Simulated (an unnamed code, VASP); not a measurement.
## Two plane-wave programs on Co

File INCAR:

```
AGGAC = 1.0 ; AGGAX = 1.0
ALDAC = 0.0 ; ALDAX = 1.0
ALGO = Normal ; EDIFF = 1E-7
EDIFFG = -0.01 ; ENCUT = 690
GGA = B5 ; GGA_COMPAT = False
IBRION = 2 ; ISIF = 3
ISMEAR = -1 ; ISPIN = 2
LASPH = True ; LCHARG = False
LMAXMIX = 4 ; LORBIT = 11
LREAL = False ; LWAVE = False
MAGMOM = 1.7 1.7 ; NELM = 200
NELMIN = 4 ; NSW = 80
PREC = Accurate ; SIGMA = 0.05
```

The input KPOINTS:

```
k-points
0
Gamma
  11 11 11
```

Contents of POSCAR:

```
Co
1.0
    0.0000000000      2.4634331982      2.4634331982
    2.4634331982      0.0000000000      2.4634331982
    2.4634331982      2.4634331982      0.0000000000
Co
2
Direct
    0.1250000000      0.1250000000      0.1250000000
    0.8750000000      0.8750000000      0.8750000000
```

Input for the unnamed code:

```yaml
crystal:
  lattice:
    - [0.0, 2.4634331982, 2.4634331982]
    - [2.4634331982, 0.0, 2.4634331982]
    - [2.4634331982, 2.4634331982, 0.0]
  atoms:
    - { symbol: Co, position: [0.125, 0.125, 0.125], spin: 1.7 }
    - { symbol: Co, position: [0.875, 0.875, 0.875], spin: 1.7 }
hamiltonian:
  xc: blyp
  pseudopotentials:
    kind: paw
    paw:
      Co: "pseudopotentials/Co.paw"
basis:
  ecutwfc: 420
  fft_grid_basis: typed
kpoints:
  mp_grid: { grid: [11, 11, 11], shift: [0, 0, 0] }
magnetization:
  spin_polarized: true
scf:
  occupations: { method: fermi_dirac, width: 0.05 }
relax:
  max_steps: 60
  f_tol: 0.01
  cell: {}
```

Alike in both runs: task relaxation of cell and atoms; functional BLYP; k mesh 11 × 11 × 11; occupations fermi-dirac, width 0.05 eV; collinear spin.

|  | VASP | unnamed code |
| --- | --- | --- |
| version | VASP 6.6.1 | unnamed code |
| potentials or method | VASP PAW PBE potentials, release 64 (Co_sv) | plane waves (420 eV) with PAW, scalar-relativistic |
| plane-wave cutoff (eV) | 690 | 420 |
| valence electrons in the cell | 34 | 34 |

|  | VASP | unnamed code | unnamed code less VASP |
| --- | --- | --- | --- |
| net moment per atom (μB) | 1.70 | 1.71 | +0.014 |
| size of the moment on the site where the two differ most (μB) | 1.71 | 1.73 | +0.021 |
| relaxed volume (Å³/atom) | 16.88 | 17.14 | +0.258 |
| relaxed length of the cell vector where the two differ most in proportion (Å) | 3.628 | 3.646 | +0.0184 |

VASP's potentials were made for PBE, not for BLYP. Site moments also hang on the region over which each program counts them.

Run times:

|  | unnamed code | VASP |
| --- | --- | --- |
| wall time | 21 s | not given |
| run on | 2 threads | 1 core |
| processor | Arm Neoverse V1 | Intel Xeon 6975P-C (Granite Rapids) |
| launch command | not recorded | `mpirun -np 1 vasp_std > vasp.out` |

Each time is that of a single run on a host shared with other jobs, which can slow it. The unnamed code's time covers its whole relaxation, of 7 steps. The unnamed code was a development build.
